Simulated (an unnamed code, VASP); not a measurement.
## One calculation of Ta, two programs

```
Ta
1.0
     5.68969    0.00000    0.00000
    -1.89656    5.36430    0.00000
     0.00000    0.00000   25.63212
Ta
12
Direct
  0.25000 0.25000 0.31211
  0.25000 0.75000 0.31211
  0.75000 0.25000 0.31211
  0.75000 0.75000 0.31211
  0.50010 0.50012 0.40071
  0.50018 0.99999 0.40068
  0.00012 0.50000 0.40068
  0.00004 0.00004 0.40071
  0.74858 0.75189 0.48933
  0.75192 0.24848 0.48915
  0.25166 0.74849 0.48913
  0.24890 0.25136 0.48921
```

Alike in both runs: task single point; functional PBE; dispersion D3(BJ); k mesh 4 × 4 × 1; occupations gaussian, width 0.1 eV; no spin polarisation.

```csv
,VASP,unnamed code
version,VASP 6.6.1,unnamed code
potentials or method,"VASP PAW PBE potentials, release 64 (Ta_pv)","scalar-relativistic, plane waves, PAW"
plane-wave cutoff (eV),400,420
valence electrons in the cell,132,156
```

```csv
,VASP,unnamed code,unnamed code less VASP
gap on the k mesh at the Fermi level (eV),none,none,-
rms of the force components (eV/Å),0.013,0.013,-0.0006
"work function, face that differs most (eV)",4.76,4.76,+0.002
```

Atom by atom the forces differ by 0.003 eV/Å (rms over components). A gap of «none» marks a metal or a gap that the smearing closes. VASP's potentials hold 132 valence electrons a cell and the unnamed code's 156, so a difference there can come from the potentials and not from the codes.

Spin-orbit coupling is off throughout.

Time and hardware:

- unnamed code: 21 s of wall time on 4 threads of an Arm Neoverse V2, started by `dft run input.yaml --threads 4 --pin off --max-ram 10240MiB --backend cpu --events-out ev --progress --plain --runs-dir out`.

Each run was timed once on a shared host, so it is rough. A run may also have computed things that aren't shown. The unnamed code was a development build. These times show the scale of the cost.
